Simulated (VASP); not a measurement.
# Zr in VASP: relaxation of the atoms with LDA

Aim: the relaxation of the atoms of Zr with LDA.

Everything below comes from runs of VASP 6.6.1. Logs are shortened: lines on timing, memory, paths and dates and some standing lists are left out, and cuts for length are marked.

## (1) The cell of the first run

The cell holds a slab with vacuum, 7 atoms: a = 3.232 Å, b = 3.232 Å, c = 33.441 Å, α = 90.00°, β = 90.00°, γ = 120.00°.

## (2) Relaxation of the atoms, LDA

The input, INCAR:

```
PREC = Accurate
ENCUT = 520
EDIFF = 1E-7
ISMEAR = 0
SIGMA = 0.1
LREAL = F
LASPH = T
NELM = 80
ALGO = Fast
ISIF = 2
LWAVE = F
LCHARG = F
LDIPOL = T
IDIPOL = 3
DIPOL = 0.5 0.5 0.500
GGA = CA
IBRION = 2
NSW = 60
EDIFFG = -0.04
```

The input, KPOINTS:

```
Automatic mesh
0
Gamma
  9 9 1
```

The input, POSCAR:

```
Zr
1.0
    3.2319982200      0.0000000000      0.0000000000
   -1.6159991100      2.7989925700      0.0000000000
    0.0000000000      0.0000000000     33.4409998538
Zr
7
Selective dynamics
Direct
    0.6666666700      0.3333333300      0.2691307090  F F F
    0.3333333300      0.6666666700      0.3460871393  F F F
    0.6666666700      0.3333333300      0.4230435697  F F F
    0.3333333300      0.6666666700      0.5000000000  T T T
    0.6666666700      0.3333333300      0.5769564303  T T T
    0.3333333300      0.6666666700      0.6539128607  T T T
    0.6666666700      0.3333333300      0.7308692910  T T T
```

Potentials or basis: VASP PAW LDA potentials, release 64 (Zr_sv).

Run with:

```sh
$ cat potpaw_LDA.64/Zr_sv/POTCAR > POTCAR
$ mpirun -np 1 vasp_std > vasp.out
```

OUTCAR:

```text
PREC = Accurate
   ENCUT = 520
   EDIFF = 1E-7
   ISMEAR = 0
   LREAL = F
   LASPH = T
   NELM = 80
   ISIF = 2
   GGA = CA
   IBRION = 2
   NSW = 60
   EDIFFG = -0.04

 ion  position               nearest neighbor table
   1  0.667  0.333  0.269-   2 3.18   2 3.18   2 3.18
   2  0.333  0.667  0.346-   1 3.18   1 3.18   3 3.18   3 3.18   1 3.18   3 3.18
   3  0.667  0.333  0.423-   4 3.18   4 3.18   2 3.18   2 3.18   4 3.18   2 3.18
   4  0.333  0.667  0.500-   3 3.18   5 3.18   3 3.18   5 3.18   3 3.18   5 3.18
   5  0.667  0.333  0.577-   4 3.18   4 3.18   6 3.18   6 3.18   4 3.18   6 3.18
   6  0.333  0.667  0.654-   7 3.18   7 3.18   5 3.18   5 3.18   7 3.18   5 3.18
   7  0.667  0.333  0.731-   6 3.18   6 3.18   6 3.18

  LATTYP: Found a hexagonal cell.
 ALAT       =     3.2319982200
 C/A-ratio  =    10.3468497126

  Lattice vectors:

 A1 = (   3.2319982200,   0.0000000000,   0.0000000000)
 A2 = (  -1.6159991100,   2.7989925700,   0.0000000000)
 A3 = (   0.0000000000,   0.0000000000,  33.4409998538)

Analysis of symmetry for initial positions (statically):
=====================================================================
 Subroutine PRICEL returns:
 Original cell was already a primitive cell.

 Routine SETGRP: Setting up the symmetry group for a
 hexagonal supercell.

 Subroutine GETGRP returns: Found 12 space group operations
 (whereof 12 operations were pure point group operations)
 out of a pool of 24 trial point group operations.

The static configuration has the point symmetry D_3h.

Analysis of symmetry for dynamics (positions and initial velocities):
=====================================================================
 Subroutine PRICEL returns:
 Original cell was already a primitive cell.

 Routine SETGRP: Setting up the symmetry group for a
 hexagonal supercell.

 Subroutine GETGRP returns: Found 12 space group operations
 (whereof 12 operations were pure point group operations)
 out of a pool of 24 trial point group operations.

The dynamic configuration has the point symmetry D_3h.

Analysis of constrained symmetry for selective dynamics:
=====================================================================
 Subroutine PRICEL returns:
 Original cell was already a primitive cell.

 Routine SETGRP: Setting up the symmetry group for a
 hexagonal supercell.

 Subroutine GETGRP returns: Found  6 space group operations
 (whereof  6 operations were pure point group operations)
 out of a pool of 24 trial point group operations.

The constrained configuration has the point symmetry C_3v.

 Subroutine INISYM returns: Found  6 space group operations
 (whereof  6 operations are pure point group operations),
 and found     1 'primitive' translations

----------------------------------------------------------------------------------------

                                     Primitive cell

  volume of cell :     302.5186

  direct lattice vectors                    reciprocal lattice vectors
     3.231998220  0.000000000  0.000000000     0.309406111  0.178635701  0.000000000
    -1.615999110  2.798992570  0.000000000     0.000000000  0.357271402  0.000000000
     0.000000000  0.000000000 33.440999854     0.000000000  0.000000000  0.029903412

  length of vectors
     3.231998220  3.231998226 33.440999854     0.357271403  0.357271402  0.029903412

  position of ions in fractional coordinates (direct lattice)
     0.666666670  0.333333330  0.269130709
     0.333333330  0.666666670  0.346087139
     0.666666670  0.333333330  0.423043570
     0.333333330  0.666666670  0.500000000
     0.666666670  0.333333330  0.576956430
     0.333333330  0.666666670  0.653912861
     0.666666670  0.333333330  0.730869291

[... 60 lines left out ...]
   ISTART =      0    job   : 0-new  1-cont  2-samecut
   ICHARG =      2    charge: 1-file 2-atom 10-const
   ISPIN  =      1    spin polarized calculation?
   LNONCOLLINEAR =      F non collinear calculations
   LSORBIT =      F    spin-orbit coupling
   LASPH  =      T    aspherical Exc in radial PAW
   ENCUT  =  520.0 eV  38.22 Ry    6.18 a.u.   6.01  6.01 62.18*2*pi/ulx,y,z
   NELM   =     80;   NELMIN=  2; NELMDL= -5     # of ELM steps
   EDIFF  = 0.1E-06   stopping-criterion for ELM
   LREAL  =      F    real-space projection
   EDIFFG = -.4E-01   stopping-criterion for IOM
   NSW    =     60    number of steps for IOM
   IBRION =      2    ionic relax: 0-MD 1-quasi-New 2-CG
   NFREE  =      1    steps in history (QN), initial steepest desc. (CG)
   ISIF   =      2    stress and relaxation
   ISYM   =      2    0-nonsym 1-usesym 2-fastsym
   POTIM  = 0.5000    time-step for ionic-motion
   TEBEG  =    0.0;   TEEND  =   0.0 temperature during run
   PSTRESS=    0.0 pullay stress
   NELECT =      84.0000    total number of electrons
   NUPDOWN=      -1.0000    fix difference up-down
   EMIN   =  10.00;   EMAX   =-10.00  energy-range for DOS
   EFERMI =   0.00;   METHOD = LEGACY
   ISMEAR =     0;   SIGMA  =   0.10  broadening in eV -4-tet -1-fermi 0-gaus
   EFERMI_NEDOS =   21; number of points for ismear=-14 and -15
   IALGO  =     68    algorithm
   IMIX   =      4    mixing-type and parameters
     AMIX     =   0.40;   BMIX     =  1.00
     AMIX_MAG =   1.60;   BMIX_MAG =  1.00
  volume/ion in A,a.u.               =      43.22       291.64
  Fermi-wavevector in a.u.,A,eV,Ry     =   1.068031  2.018286 15.520035  1.140690
  Thomas-Fermi vector in A             =   2.203666
   LORBIT       =      0    0 simple, 1 ext, 2 COOP (PROOUT), +10 PAW based schemes
   GGA     = CA    functional components
   LHFCALC =     F    Hartree Fock is set to
   AEXX    =    0.0000 exact exchange contribution
   IVDW    =     0    specifies the selected vdW correction
   LEPSILON=     F    determine dielectric tensor
   LRPA    =     F    only Hartree local field effects (RPA)
 conjugate gradient relaxation of ions
 non-spin polarized calculation
 RMM-DIIS sequential band-by-band and
 Gauss-broadening in eV      SIGMA  =   0.10
  energy-cutoff  :      520.00
  volume of cell :      302.52
 maximum number of plane-waves:      8238
   NGX = 13   NGY = 13   NGZ =125

--------------------------------------- Ionic step        1  -------------------------------------------

 number of electron      84.0000002 magnetization

 Free energy of the ion-electron system (eV)
  ---------------------------------------------------
  ext. energy  EPLUGINS =         0.00000000
  ---------------------------------------------------
  free energy    TOTEN  =       -62.70276233 eV

  energy without entropy =      -62.64388402  energy(sigma->0) =      -62.67332318

------------------------ aborting loop EDIFF was not reached (unconverged)  ----------------------------

  FORCE on cell =-STRESS in cart. coord.  units (eV):
  Direction    XX          YY          ZZ          XY          YZ          ZX
  --------------------------------------------------------------------------------------
  -------------------------------------------------------------------------------------
  Total       -8.8074881     -8.8074882     -7.0765807      0.0000000     -0.0000000     -0.0000000
  in kB      -46.6455842    -46.6455844    -37.4784768      0.0000000     -0.0000000     -0.0000000
  external PRESSURE =     -43.5898818 kB  Pullay stress =       0.0000000 kB
[... 104 lines left out ...]
  FREE ENERGIE OF THE ION-ELECTRON SYSTEM (eV)
  ---------------------------------------------------
  free  energy   TOTEN  =       -62.7790317862 eV

  energy  without entropy=      -62.7190527552  energy(sigma->0) =      -62.74904227

[... ionic steps 4 to 12 ...]

--------------------------------------- Ionic step       13  -------------------------------------------

 number of electron      84.0000002 magnetization

------------------------ aborting loop because EDIFF is reached ----------------------------------------
[... 38 lines left out ...]
 number of electron      84.0000002 magnetization

------------------------ aborting loop because EDIFF is reached ----------------------------------------

 vacuum level on the upper side and lower side of the slab       (xc-potential included)        -0.148        -0.078

  FORCE on cell =-STRESS in cart. coord.  units (eV):
  Direction    XX          YY          ZZ          XY          YZ          ZX
  --------------------------------------------------------------------------------------
  -------------------------------------------------------------------------------------
  Total       -7.0310837     -7.0310837     -2.9154340      0.0000000      0.0000000     -0.0000000
  in kB      -37.2375190    -37.2375191    -15.4405117      0.0000000      0.0000000     -0.0000000
  external PRESSURE =     -29.9718500 kB  Pullay stress =       0.0000000 kB
[... 22 lines left out ...]
  FREE ENERGIE OF THE ION-ELECTRON SYSTEM (eV)
  ---------------------------------------------------
  free  energy   TOTEN  =       -62.8286925929 eV

  energy  without entropy=      -62.7694828611  energy(sigma->0) =      -62.79908773

 dipolmoment           0.000000      0.000000      0.003006 electrons x Angstroem

--------------------------------------- Ionic step       15  -------------------------------------------

 number of electron      84.0000002 magnetization

 dipolmoment           0.000000      0.000000     -0.002288 electrons x Angstroem

 Free energy of the ion-electron system (eV)
  ---------------------------------------------------
  ext. energy  EPLUGINS =         0.00000000
  ---------------------------------------------------
  free energy    TOTEN  =       -62.83214075 eV

  energy without entropy =      -62.77313416  energy(sigma->0) =      -62.80263745

 E-fermi :   2.7933     XC(G=0):  -6.6336

 val. band max:        2.7661815307   @ k =   0.3333   0.1111   0.0000
 cond. band min:       2.7983745353   @ k =   0.3333   0.3333   0.0000
 fundamental gap:      0.0321930046
 Fermi energy:         2.7933270731

 k-point     1 :       0.0000    0.0000    0.0000
  band No.  band energies     occupation
      1     -45.9926      2.00000
      2     -45.9185      2.00000
      3     -45.7299      2.00000
      4     -45.6690      2.00000
      5     -45.6181      2.00000
      6     -45.5739      2.00000
[... 625 lines left out ...]
     49       3.0385      0.00053
     50       3.1148      0.00001

------------------------ aborting loop because EDIFF is reached ----------------------------------------

 vacuum level on the upper side and lower side of the slab       (xc-potential included)        -0.030         0.015

  FORCE on cell =-STRESS in cart. coord.  units (eV):
  Direction    XX          YY          ZZ          XY          YZ          ZX
  --------------------------------------------------------------------------------------
  -------------------------------------------------------------------------------------
  Total       -7.0175470     -7.0175470     -2.8302179     -0.0000000      0.0000000     -0.0000000
  in kB      -37.1658267    -37.1658269    -14.9891960     -0.0000000      0.0000000     -0.0000000
  external PRESSURE =     -29.7736165 kB  Pullay stress =       0.0000000 kB
[... 22 lines left out ...]
  FREE ENERGIE OF THE ION-ELECTRON SYSTEM (eV)
  ---------------------------------------------------
  free  energy   TOTEN  =       -62.8321407513 eV

  energy  without entropy=      -62.7731341584  energy(sigma->0) =      -62.80263745

 reached required accuracy - stopping structural energy minimisation

 vacuum level on the upper side and lower side of the slab         7.149         7.195
```

It took 2.6 h on 1 thread of Oxide Virtual Turin-like, shared host; peak memory 0.33 GiB.

Results:

* Free energy: -62.8321 eV
* Energy gained by relaxing: 18.5 meV/atom
* Ionic steps: 15
* Band gap on the k mesh: zero (bands 42 and 43 overlap by 1.07 eV)

Step by step:
```
step  energy change (eV)  largest force on free atoms (eV/Å)  pressure (GPa)
   1              0.0000                              0.8225           -4.36
   2             -0.0422                              0.6418           -4.23
   3             -0.0763                              0.2024           -3.92
   4             -0.0765                              0.2303           -3.89
   5             -0.0814                              0.2171           -3.85
   6             -0.0923                              0.1657           -3.72
   7             -0.0936                              0.3692           -3.44
   8             -0.0966                              0.2317           -3.58
   9             -0.1033                              0.1841           -3.53
  10             -0.1116                              0.2569           -3.39
  11             -0.1159                              0.2432           -3.33
  12             -0.1243                              0.1957           -3.13
  13             -0.1189                              0.2912           -2.70
  14             -0.1259                              0.1607           -3.00
  15             -0.1294                              0.0396           -2.98
```

Final structure:
```cif
data_structure
_symmetry_space_group_name_H-M 'P 1'
_symmetry_Int_Tables_number 1
_cell_length_a 3.2320
_cell_length_b 3.2320
_cell_length_c 33.4410
_cell_angle_alpha 90.000
_cell_angle_beta 90.000
_cell_angle_gamma 120.000
_cell_volume 302.52
loop_
_atom_site_label
_atom_site_type_symbol
_atom_site_fract_x
_atom_site_fract_y
_atom_site_fract_z
_atom_site_occupancy
Zr1 Zr 0.66667 0.33333 0.26913 1
Zr2 Zr 0.33333 0.66667 0.34609 1
Zr3 Zr 0.66667 0.33333 0.42304 1
Zr4 Zr 0.33333 0.66667 0.49761 1
Zr5 Zr 0.66667 0.33333 0.57190 1
Zr6 Zr 0.33333 0.66667 0.64800 1
Zr7 Zr 0.66667 0.33333 0.71842 1
```

The gap in the log of VASP goes by the Fermi energy; the results here count the filled bands.